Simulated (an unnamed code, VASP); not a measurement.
# Si4O7 in VASP and in the unnamed code

```
Si O
1.0
     5.07998    0.00000    0.00000
     0.00000    5.07998    0.00000
     0.00000    0.00000    7.09148
Si O
4 7
Direct
  0.29443 0.29443 0.00000
  0.20557 0.79443 0.25000
  0.70557 0.70557 0.50000
  0.79443 0.20557 0.75000
  0.40537 0.74096 0.42483
  0.75904 0.90537 0.67483
  0.59463 0.25904 0.92483
  0.74096 0.40537 0.57517
  0.28954 0.02707 0.15307
  0.25904 0.59463 0.07517
  0.09463 0.24096 0.82517
```

Change from the starting cell: O vacancy; atom 9 moved 1.000 of the way to it and -0.450 Å across, host rigid.

Alike in both runs: task single point; functional PBE; k mesh 4 × 4 × 4; occupations gaussian, width 0.05 eV; no spin polarisation.

|  | VASP | unnamed code |
| --- | --- | --- |
| version | VASP 6.6.1 | unnamed code |
| potentials or method | VASP PAW PBE potentials, release 64 (Si, O) | scalar-relativistic, plane waves, PAW |
| plane-wave cutoff (eV) | 520 | 420 |
| valence electrons in the cell | 58 | 58 |

```csv
,VASP,unnamed code,unnamed code less VASP
gap on the k mesh at the Fermi level (eV),2.65,2.65,+0.005
least direct gap on the mesh (eV),2.73,2.73,+0.004
pressure (GPa),3.3,3.3,-0.01
"traceless stress, the component that is largest in VASP (GPa)",6.36,6.34,-0.024
rms of the force components (eV/Å),3.027,3.027,-0.0003
```

Atom by atom the forces differ by 0.018 eV/Å (rms over components).

Cost of the runs:

- unnamed code: 4.6 s of wall time on 4 threads of an Intel Xeon Platinum 8488C (Sapphire Rapids), started by `dft run input.yaml --threads 4 --pin off --max-ram 8192MiB --backend cpu --events-out ev --progress --plain --runs-dir out`.

Each run was timed once on a shared host, so it is rough. A time includes anything else that the run computed. The unnamed code was a development build. These times show the scale of the cost.
